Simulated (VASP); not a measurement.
# Ta5F2 in VASP: a series of runs

The runs below take Ta5F2 through relaxation of cell and atoms, single point, with PBE.

Program: VASP 6.6.1. These are calculated values, not measurements. Logs are shortened: lines on timing, memory, paths and dates and some standing lists are left out, and cuts for length are marked.

## Step 1: The cell of the first run

The typed cell holds 7 atoms: a = 3.261 Å, b = 3.341 Å, c = 10.028 Å, α = 89.56°, β = 90.69°, γ = 91.45°.

## Step 2: Relaxation of cell and atoms, PBE

INCAR

```
PREC     = Accurate       # precision mode
ENCUT    = 600            # plane-wave cutoff, eV
EDIFF    = 1E-7           # SCF threshold, eV
ISMEAR   = 0              # smearing method
SIGMA    = 0.2            # smearing width, eV
LREAL    = False          # projectors in reciprocal space
LASPH    = True           # aspherical terms in the spheres
NELM     = 80             # most SCF steps
ALGO     = Normal         # electronic algorithm
ISIF     = 3              # what is computed and relaxed
LWAVE    = False          # write WAVECAR
LCHARG   = False          # write CHGCAR
GGA      = PE             # functional
IBRION   = 2              # ionic algorithm
NSW      = 80             # ionic steps
EDIFFG   = -0.025         # ionic threshold
```

KPOINTS

```
Automatic mesh
0
Gamma
  6 6 2
```

POSCAR

```
Ta5F2
1.0
    3.2609696451     -0.0416924918     -0.0196262855
   -0.0416924918      3.3409690321      0.0126504469
   -0.0602974758      0.0388657355     10.0280006643
Ta F
5 2
Direct
    0.5064495523      0.5076764846      0.1635403446
    0.5109724803      0.5170316973      0.8358961357
   -0.0089495306      0.0061125116      0.0071835199
   -0.0019097659     -0.0071939696      0.3254438039
    0.0041818577     -0.0166317339      0.6703831125
   -0.0045311670      0.5097661726      0.4968727799
    0.4937865732     -0.0167611626      0.5006803034
```

Potentials or basis: VASP PAW PBE potentials, release 64 (Ta_pv, F).

Run with:

```bash
$ cat potpaw_PBE.64/Ta_pv/POTCAR potpaw_PBE.64/F/POTCAR > POTCAR
$ mpirun -np 1 vasp_std > vasp.out
```

OUTCAR:

```text
PREC = Accurate
   ENCUT = 600
   EDIFF = 1E-7
   ISMEAR = 0
   LREAL = False
   LASPH = True
   NELM = 80
   ISIF = 3
   GGA = PE
   IBRION = 2
   NSW = 80
   EDIFFG = -0.025

 ion  position               nearest neighbor table
   1  0.506  0.508  0.164-   3 2.76   4 2.77   3 2.82   3 2.83   3 2.85   4 2.86   4 2.87   4 2.87
                             2 3.29
   2  0.511  0.517  0.836-   5 2.77   3 2.81   5 2.82   3 2.89   5 2.91   3 2.94   3 2.96   5 2.96
                             1 3.29
   3  0.991  0.006  0.007-   1 2.76   2 2.81   1 2.82   1 2.83   1 2.85   2 2.89   2 2.94   2 2.96
                             4 3.19   5 3.38
   4  0.998  0.993  0.325-   6 2.35   7 2.37   7 2.42   6 2.45   1 2.77   1 2.86   1 2.87   1 2.87
                             3 3.19   5 3.46
   5  0.004  0.983  0.670-   7 2.35   6 2.36   7 2.37   6 2.46   2 2.77   2 2.82   2 2.91   2 2.96
                             3 3.38   4 3.46
   6  0.995  0.510  0.497-   4 2.35   5 2.36   4 2.45   5 2.46
   7  0.494  0.983  0.501-   5 2.35   5 2.37   4 2.37   4 2.42

  LATTYP: Found a triclinic cell.
 ALAT       =     3.2612952153
 B/A-ratio  =     3.2219423514
 C/A-ratio  =     1.0245172219
 COS(alpha) =     0.0004636344
 COS(beta)  =     0.0252825813
 COS(gamma) =     0.2988434601

  Lattice vectors:

 A1 = (   3.2609696451,  -0.0416924918,  -0.0196262855)
 A2 = (   3.2006721693,  -0.0028267563,  10.0083743788)
 A3 = (   0.0416924918,  -3.3409690321,  -0.0126504469)

Analysis of symmetry for initial positions (statically):
=====================================================================
 Subroutine PRICEL returns:
 Original cell was already a primitive cell.

 Routine SETGRP: Setting up the symmetry group for a
 triclinic supercell.

 Subroutine GETGRP returns: Found  1 space group operations
 (whereof  1 operations were pure point group operations)
 out of a pool of  2 trial point group operations.

The static configuration has the point symmetry C_1 .

Analysis of symmetry for dynamics (positions and initial velocities):
=====================================================================
 Subroutine PRICEL returns:
 Original cell was already a primitive cell.

 Routine SETGRP: Setting up the symmetry group for a
 triclinic supercell.

 Subroutine GETGRP returns: Found  1 space group operations
 (whereof  1 operations were pure point group operations)
 out of a pool of  2 trial point group operations.

The dynamic configuration has the point symmetry C_1 .

 Subroutine INISYM returns: Found  1 space group operations
 (whereof  1 operations are pure point group operations),
 and found     1 'primitive' translations

----------------------------------------------------------------------------------------

                                     Primitive cell

  volume of cell :     109.2301

  direct lattice vectors                    reciprocal lattice vectors
     3.260969645 -0.041692492 -0.019626285     0.306717114  0.003820645  0.001829455
    -0.041692492  3.340969032  0.012650447     0.003820645  0.299366342 -0.001137287
    -0.060297476  0.038865735 10.028000664     0.000595471 -0.000370177  0.099725790

  length of vectors
     3.261295215  3.341253114 10.028257259     0.306746364  0.299392882  0.099728255

  position of ions in fractional coordinates (direct lattice)
     0.506449552  0.507676485  0.163540345
     0.510972480  0.517031697  0.835896136
     0.991050469  0.006112512  0.007183520
     0.998090234  0.992806030  0.325443804
     0.004181858  0.983368266  0.670383112
     0.995468833  0.509766173  0.496872780
     0.493786573  0.983238837  0.500680303

  ion indices of the primitive-cell ions
   primitive index   ion index
                 1           1
                 2           2
                 3           3
                 4           4
                 5           5
                 6           6
                 7           7

----------------------------------------------------------------------------------------

 KPOINTS: Automatic mesh

Automatic generation of k-mesh.
 Grid dimensions read from file:
 generate k-points for:    6    6    2

 Generating k-lattice:

  Cartesian coordinates                     Fractional coordinates (reciprocal lattice)
     0.051119519  0.000636774  0.000304909     0.166666667 -0.000000000 -0.000000000
     0.000636774  0.049894390 -0.000189548     0.000000000  0.166666667  0.000000000
     0.000297736 -0.000185088  0.049862895     0.000000000 -0.000000000  0.500000000

  Length of vectors
     0.051124394  0.049898814  0.049864128

  Shift w.r.t. Gamma in fractional coordinates (k-lattice)
     0.000000000  0.000000000  0.000000000

 Subroutine IBZKPT returns following result:
 ===========================================

 Found     40 irreducible k-points:

 Following reciprocal coordinates:
            Coordinates               Weight
  0.000000  0.000000  0.000000      1.000000
  0.166667 -0.000000 -0.000000      2.000000
  0.333333 -0.000000 -0.000000      2.000000
  0.500000  0.000000 -0.000000      1.000000
 -0.000000  0.166667 -0.000000      2.000000
  0.166667  0.166667 -0.000000      2.000000
[... 16 lines left out ...]
  0.333333  0.000000  0.500000      2.000000
  0.500000  0.000000  0.500000      1.000000
 [... further k-points ...]
   k-points           NKPTS =     40   k-points in BZ     NKDIM =     40   number of bands    NBANDS=     41
   number of dos      NEDOS =    301   number of ions     NIONS =      7
   total plane-waves  NPLWV =  62720
   dimension x,y,z NGX =    28 NGY =   28 NGZ =   80
   dimension x,y,z NGXF=    56 NGYF=   56 NGZF=  160
   ions per type =               5   2
   NGX,Y,Z   is equivalent  to a cutoff of  14.27, 13.93, 13.26 a.u.
   NGXF,Y,Z  is equivalent  to a cutoff of  28.55, 27.86, 26.52 a.u.
 SYSTEM =  unknown system
   PREC   = accura    normal or accurate (medium, high low for compatibility)
   ISTART =      0    job   : 0-new  1-cont  2-samecut
   ICHARG =      2    charge: 1-file 2-atom 10-const
   ISPIN  =      1    spin polarized calculation?
   LNONCOLLINEAR =      F non collinear calculations
   LSORBIT =      F    spin-orbit coupling
   LASPH  =      T    aspherical Exc in radial PAW
   ENCUT  =  600.0 eV  44.10 Ry    6.64 a.u.   6.51  6.67 20.03*2*pi/ulx,y,z
   NELM   =     80;   NELMIN=  2; NELMDL= -5     # of ELM steps
   EDIFF  = 0.1E-06   stopping-criterion for ELM
   LREAL  =      F    real-space projection
   EDIFFG = -.3E-01   stopping-criterion for IOM
   NSW    =     80    number of steps for IOM
   IBRION =      2    ionic relax: 0-MD 1-quasi-New 2-CG
   NFREE  =      1    steps in history (QN), initial steepest desc. (CG)
   ISIF   =      3    stress and relaxation
   ISYM   =      2    0-nonsym 1-usesym 2-fastsym
   POTIM  = 0.5000    time-step for ionic-motion
   TEBEG  =    0.0;   TEEND  =   0.0 temperature during run
   PSTRESS=    0.0 pullay stress
   NELECT =      69.0000    total number of electrons
   NUPDOWN=      -1.0000    fix difference up-down
   EMIN   =  10.00;   EMAX   =-10.00  energy-range for DOS
   EFERMI =   0.00;   METHOD = LEGACY
   ISMEAR =     0;   SIGMA  =   0.20  broadening in eV -4-tet -1-fermi 0-gaus
   EFERMI_NEDOS =   21; number of points for ismear=-14 and -15
   IALGO  =     38    algorithm
   IMIX   =      4    mixing-type and parameters
     AMIX     =   0.40;   BMIX     =  1.00
     AMIX_MAG =   1.60;   BMIX_MAG =  1.00
  volume/ion in A,a.u.               =      15.60       105.30
  Fermi-wavevector in a.u.,A,eV,Ry     =   1.404679  2.654458 26.845965  1.973123
  Thomas-Fermi vector in A             =   2.527216
   LORBIT       =      0    0 simple, 1 ext, 2 COOP (PROOUT), +10 PAW based schemes
   GGA     = PE    functional components
   LHFCALC =     F    Hartree Fock is set to
   AEXX    =    0.0000 exact exchange contribution
   IVDW    =     0    specifies the selected vdW correction
   LEPSILON=     F    determine dielectric tensor
   LRPA    =     F    only Hartree local field effects (RPA)
 conjugate gradient relaxation of ions
 non-spin polarized calculation
 Gauss-broadening in eV      SIGMA  =   0.20
  energy-cutoff  :      600.00
  volume of cell :      109.23
 maximum number of plane-waves:      3692
 NGX is ok and might be reduce to    28

--------------------------------------- Ionic step        1  -------------------------------------------

 number of electron      68.9999996 magnetization

 Free energy of the ion-electron system (eV)
  ---------------------------------------------------
  ext. energy  EPLUGINS =         0.00000000
  ---------------------------------------------------
  free energy    TOTEN  =       -68.06333854 eV

  energy without entropy =      -67.94846635  energy(sigma->0) =      -68.00590245

------------------------ aborting loop because EDIFF is reached ----------------------------------------

  FORCE on cell =-STRESS in cart. coord.  units (eV):
  Direction    XX          YY          ZZ          XY          YZ          ZX
  --------------------------------------------------------------------------------------
  -------------------------------------------------------------------------------------
  Total        0.2333635     -0.6102913      0.1011354      1.8389104     -0.4992840      0.5227752
  in kB        3.4229546     -8.9516968      1.4834453     26.9729674     -7.3234522      7.6680176
  external PRESSURE =      -1.3484323 kB  Pullay stress =       0.0000000 kB
[... 104 lines left out ...]
  FREE ENERGIE OF THE ION-ELECTRON SYSTEM (eV)
  ---------------------------------------------------
  free  energy   TOTEN  =       -68.2180672252 eV

  energy  without entropy=      -68.1095223051  energy(sigma->0) =      -68.16379477

[... ionic steps 4 to 9 ...]

--------------------------------------- Ionic step       10  -------------------------------------------

 number of electron      69.0000012 magnetization

------------------------ aborting loop because EDIFF is reached ----------------------------------------
[... 77 lines left out ...]
--------------------------------------- Ionic step       12  -------------------------------------------

 number of electron      69.0000014 magnetization

 Free energy of the ion-electron system (eV)
  ---------------------------------------------------
  ext. energy  EPLUGINS =         0.00000000
  ---------------------------------------------------
  free energy    TOTEN  =       -68.24923359 eV

  energy without entropy =      -68.13861754  energy(sigma->0) =      -68.19392557

 E-fermi :   5.3953     XC(G=0): -12.2501

 val. band max:        5.3890099683   @ k =   0.3333   0.0000   0.5000
 cond. band min:       5.4111770201   @ k =   0.5000   0.0000   0.5000
 fundamental gap:      0.0221670518
 Fermi energy:         5.3953403034

 k-point     1 :       0.0000    0.0000    0.0000
  band No.  band energies     occupation
      1     -29.8686      2.00000
      2     -29.7209      2.00000
      3     -29.5253      2.00000
      4     -29.5235      2.00000
      5     -29.5125      2.00000
      6     -29.5111      2.00000
[... 1045 lines left out ...]
     40       7.3282      0.00000
     41       8.5307      0.00000

 [... further k-points ...]

------------------------ aborting loop because EDIFF is reached ----------------------------------------

  FORCE on cell =-STRESS in cart. coord.  units (eV):
  Direction    XX          YY          ZZ          XY          YZ          ZX
  --------------------------------------------------------------------------------------
  -------------------------------------------------------------------------------------
  Total       -0.0058452     -0.0500808     -0.0450941     -0.0193406     -0.0120219     -0.0011222
  in kB       -0.0862418     -0.7389116     -0.6653363     -0.2853585     -0.1773766     -0.0165569
  external PRESSURE =      -0.4968299 kB  Pullay stress =       0.0000000 kB
[... 22 lines left out ...]
  FREE ENERGIE OF THE ION-ELECTRON SYSTEM (eV)
  ---------------------------------------------------
  free  energy   TOTEN  =       -68.2492335925 eV

  energy  without entropy=      -68.1386175415  energy(sigma->0) =      -68.19392557

 reached required accuracy - stopping structural energy minimisation
```

It took 18 min on 1 thread of Intel Xeon 6975P-C (Granite Rapids), shared host; peak memory 0.35 GiB.

Results:

```
Free energy                           : -68.2492 eV
Relaxed volume                        : 15.51 Å³/atom
Relaxed cell                          : a = 3.275 Å, b = 3.279 Å, c = 10.112 Å, α = 90.03°, β = 89.96°, γ = 89.98°
Space group after relaxing (to 0.1 Å) : P4/mmm (No. 123)
Energy gained by relaxing             : 26.6 meV/atom
Ionic steps                           : 12
Pressure after relaxing               : 0.0 GPa
Largest force after relaxing          : 0.017 eV/Å
Band gap on the k mesh                : zero (an odd number of electrons rules out a gap without spin polarisation)
```

Forces on the atoms (eV/Å):
```
Ta  -0.004 -0.003 -0.004
Ta  -0.002 -0.001  0.008
Ta   0.001 -0.004  0.012
Ta   0.004 -0.002 -0.010
Ta  -0.009  0.007 -0.008
F    0.010 -0.012  0.008
F    0.000  0.015 -0.007
```

Step by step:
| step | energy change (eV) | largest force (eV/Å) | pressure (GPa) | volume (Å³) |
| --- | --- | --- | --- | --- |
| 1 | 0.0000 | 1.1340 | -0.13 | 109.23 |
| 2 | -0.1522 | 0.3975 | -0.60 | 109.00 |
| 3 | -0.1547 | 0.4622 | -0.59 | 108.96 |
| 4 | -0.1740 | 0.2176 | 1.08 | 108.00 |
| 5 | -0.1741 | 0.2238 | 1.23 | 107.92 |
| 6 | -0.1792 | 0.1410 | -1.17 | 109.25 |
| 7 | -0.1813 | 0.1495 | -0.33 | 108.78 |
| 8 | -0.1843 | 0.0732 | -0.05 | 108.59 |
| 9 | -0.1846 | 0.1057 | 0.05 | 108.52 |
| 10 | -0.1855 | 0.0382 | 0.03 | 108.54 |
| 11 | -0.1856 | 0.0498 | 0.02 | 108.56 |
| 12 | -0.1859 | 0.0173 | -0.05 | 108.59 |

Final structure:
```cif
data_structure
_symmetry_space_group_name_H-M 'P 1'
_symmetry_Int_Tables_number 1
_cell_length_a 3.2747
_cell_length_b 3.2793
_cell_length_c 10.1119
_cell_angle_alpha 90.029
_cell_angle_beta 89.964
_cell_angle_gamma 89.982
_cell_volume 108.59
loop_
_atom_site_label
_atom_site_type_symbol
_atom_site_fract_x
_atom_site_fract_y
_atom_site_fract_z
_atom_site_occupancy
Ta1 Ta 0.50093 0.50092 0.16596 1
Ta2 Ta 0.50195 0.49968 0.83397 1
Ta3 Ta 0.00151 0.00044 0.99986 1
Ta4 Ta 0.00073 0.00134 0.33265 1
Ta5 Ta 0.00336 0.99867 0.66760 1
F1 F 0.99587 0.49974 0.49832 1
F2 F 0.49565 0.99920 0.50164 1
```

Caveat: spin-orbit coupling is left out, which moves the levels of the heavy elements.

## Step 3: Relaxation of cell and atoms, PBE

This run uses another cell than the first one, of 15.52 Å³/atom.

INCAR

```
  ALGO = Normal
  EDIFF = 1E-7
  EDIFFG = -0.01
  ENCUT = 600
  GGA = PE
  IBRION = 2
  ISIF = 3
  ISMEAR = 0
  LASPH = True
  LCHARG = False
  LREAL = False
  LWAVE = False
  NELM = 60
  NSW = 100
  PREC = Accurate
  SIGMA = 0.1
```

KPOINTS

```
k-points
0
Gamma
  10 10 4
```

POSCAR

```
Ta5F2
1.0
    3.2756223761      0.0000000000      0.0000000000
    0.0000000000      3.2756223761      0.0000000000
    0.0000000000      0.0000000000     10.1230026238
Ta F
5 2
Direct
    0.5000000000      0.5000000000      0.1658693466
    0.5000000000      0.5000000000      0.8341306534
    0.0000000000      0.0000000000      0.0000000000
    0.0000000000      0.0000000000      0.3329645202
    0.0000000000      0.0000000000      0.6670354798
    0.0000000000      0.5000000000      0.5000000000
    0.5000000000      0.0000000000      0.5000000000
```

Potentials or basis: VASP PAW PBE potentials, release 64 (Ta_pv, F).

Run with:

```bash
$ cat potpaw_PBE.64/Ta_pv/POTCAR potpaw_PBE.64/F/POTCAR > POTCAR
$ mpirun -np 1 vasp_std > vasp.out
```

It took 34 min on 1 thread of Intel Xeon Platinum 8259CL at 2.50GHz (Skylake/Cascade Lake), shared host; peak memory 0.43 GiB.

The run converged. Its results:

```
Free energy                           : -68.2025 eV
Relaxed volume                        : 15.48 Å³/atom
Relaxed cell                          : a = 3.281 Å, b = 3.281 Å, c = 10.068 Å, α = 90.00°, β = 90.00°, γ = 90.00°
Space group after relaxing (to 0.1 Å) : P4/mmm (No. 123)
Energy gained by relaxing             : 0.6 meV/atom
Ionic steps                           : 8
Pressure after relaxing               : 0.0 GPa
Largest force after relaxing          : 0.006 eV/Å
Band gap on the k mesh                : zero (an odd number of electrons rules out a gap without spin polarisation)
```

Forces on the atoms (eV/Å):
```
Ta   0.000  0.000 -0.006
Ta   0.000  0.000  0.006
Ta   0.000  0.000  0.000
Ta   0.000  0.000 -0.005
Ta   0.000  0.000  0.005
F    0.000  0.000  0.000
F    0.000  0.000  0.000
```

The path:
```tsv
step	energy change (eV)	largest force (eV/Å)	pressure (GPa)	volume (Å³)
1	0.0000	0.1844	-0.57	108.62
2	-0.0015	0.0161	1.02	107.76
3	-0.0025	0.0631	0.39	108.09
4	-0.0038	0.0267	-0.05	108.37
5	-0.0038	0.0306	-0.07	108.39
6	-0.0041	0.0145	0.00	108.36
7	-0.0041	0.0140	0.00	108.36
8	-0.0042	0.0059	0.01	108.35
```

Final structure:
```cif
data_structure
_symmetry_space_group_name_H-M 'P 1'
_symmetry_Int_Tables_number 1
_cell_length_a 3.2805
_cell_length_b 3.2805
_cell_length_c 10.0683
_cell_angle_alpha 90.000
_cell_angle_beta 90.000
_cell_angle_gamma 90.000
_cell_volume 108.35
loop_
_atom_site_label
_atom_site_type_symbol
_atom_site_fract_x
_atom_site_fract_y
_atom_site_fract_z
_atom_site_occupancy
Ta1 Ta 0.50000 0.50000 0.16655 1
Ta2 Ta 0.50000 0.50000 0.83345 1
Ta3 Ta 0.00000 0.00000 0.00000 1
Ta4 Ta 0.00000 0.00000 0.33177 1
Ta5 Ta 0.00000 0.00000 0.66823 1
F1 F 0.00000 0.50000 0.50000 1
F2 F 0.50000 0.00000 0.50000 1
```

Levels at points of the mesh, in eV from the Fermi level:
| k point | band 31 | band 32 | band 33 | band 34 | band 35 | band 36 | band 37 | band 38 |
| --- | --- | --- | --- | --- | --- | --- | --- | --- |
| (0.00, 0.00, 0.00) | -1.13 | 0.52 | 0.52 | 0.92 | 0.92 | 0.99 | 1.24 | 1.24 |
| (0.50, 0.00, 0.00) | -0.91 | -0.78 | -0.23 | -0.09 | 0.10 | 0.51 | 1.19 | 1.51 |
| (0.50, 0.50, 0.00) | -1.71 | -1.07 | -0.82 | -0.82 | 0.41 | 0.41 | 3.13 | 3.66 |
| (0.00, 0.00, 0.50) | -0.32 | 0.55 | 0.55 | 0.64 | 0.64 | 0.97 | 1.01 | 1.52 |
| (0.50, 0.00, 0.50) | -0.70 | -0.64 | -0.24 | -0.18 | -0.01 | 0.49 | 0.99 | 1.46 |
| (0.50, 0.50, 0.50) | -1.61 | -1.61 | -1.00 | -1.00 | 0.59 | 0.59 | 3.23 | 3.52 |

Caveat: spin-orbit coupling is left out, which moves the levels of the heavy elements.

(Continued in part 2 of 2.)

The gap in the log of VASP goes by the Fermi energy; the results here count the filled bands.